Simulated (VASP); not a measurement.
Here is a VASP 6.6.1 calculation.

The input INCAR:

```
  PREC = Accurate
  ENCUT = 520
  EDIFF = 1E-6
  ISMEAR = -1
  SIGMA = 0.05
  LREAL = False
  LASPH = True
  NELM = 80
  ALGO = Normal
  ISIF = 2
  LWAVE = False
  LCHARG = True
  GGA = PE
  LELF = True
  LVHAR = True
  NBANDS = 11
```

Contents of KPOINTS:

```
regular mesh
0
Gamma
  18 18 18
```

File POSCAR:

```
C
1.0
    0.0000000000      2.1270000000      3.3814800000
    1.2280000000      0.0000000000      3.3814800000
    1.2280000000      2.1270000000      0.0000000000
C
2
Direct
    0.1666700000      0.8333300000      0.1666700000
    0.8333300000      0.1666700000      0.8333300000
```

Potentials or basis: VASP PAW PBE potentials, release 64 (C).

Launch:

```bash
$ cat potpaw_PBE.64/C/POTCAR > POTCAR
$ mpirun -np 1 vasp_std > vasp.out
```

Task: What does it give for the largest force?

Result: 0.003 eV/Å.

Task: Predict the pressure.

Result: 4.9 GPa.

Stress tensor (GPa, compression positive):
```
5.85 0.00 0.00
0.00 5.39 0.00
0.00 0.00 3.41
```

Caveat: the cell differs from its parent crystal (zz strain of +1 %); the cell stands under pressure; this functional lacks dispersion, which binds layers or chains, so the pressure and a relaxed spacing across them are unreliable.

Time and hardware: the PBE single point behind this (2 atoms in its input) took 76 s of wall time on one MPI rank of Intel Xeon 6975P-C (Granite Rapids). The host was shared, so the time is rough.
